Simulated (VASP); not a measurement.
Here is a VASP 6.6.1 calculation.

File INCAR:

```
SYSTEM = Li
ALGO = Normal
EDIFF = 1E-7
EDIFFG = -0.005
ENCUT = 600
GGA = PS
IBRION = 2
ISIF = 4
ISMEAR = -1
LASPH = .True.
LCHARG = .False.
LREAL = .False.
LWAVE = .False.
NELM = 80
NSW = 50
PREC = Accurate
SIGMA = 0.1
```

The input KPOINTS:

```
k-points
0
Gamma
  14 14 8
  0 0 0
```

File POSCAR:

```
Li
1.0
    2.3077956410      0.0000000000      0.0000000000
   -1.1538978205      1.9986096519      0.0000000000
    0.0000000000      0.0000000000      3.7727182542
Li
2
Direct
    0.3333333333      0.6666666667      0.2500000000
    0.6666666667      0.3333333333      0.7500000000
```

Potentials or basis: VASP PAW PBE potentials, release 64 (Li_sv).

Run with:

```bash
$ cat potpaw_PBE.64/Li_sv/POTCAR > POTCAR
$ mpirun -np 1 vasp_std > vasp.out
```

Q: What does it give for the band gap on the k mesh?

A: Zero (bands 3 and 4 overlap by 5.73 eV).

Stress tensor (GPa, compression positive):
```
46.56  0.00  0.00
 0.00 46.56  0.00
 0.00  0.00 46.68
```

Caveat: the cutoff is under 1.25 times the usual one of these potentials, so pressure, stress and relaxed cells hold a basis-set (Pulay) error; the PAW data sets were made with another functional, which shifts forces and pressure a little.

The PBEsol cell relaxation behind this (2 atoms in its input) took 23 s on one MPI rank of Intel Xeon 8481C. The host was shared with other jobs, which can slow a run.
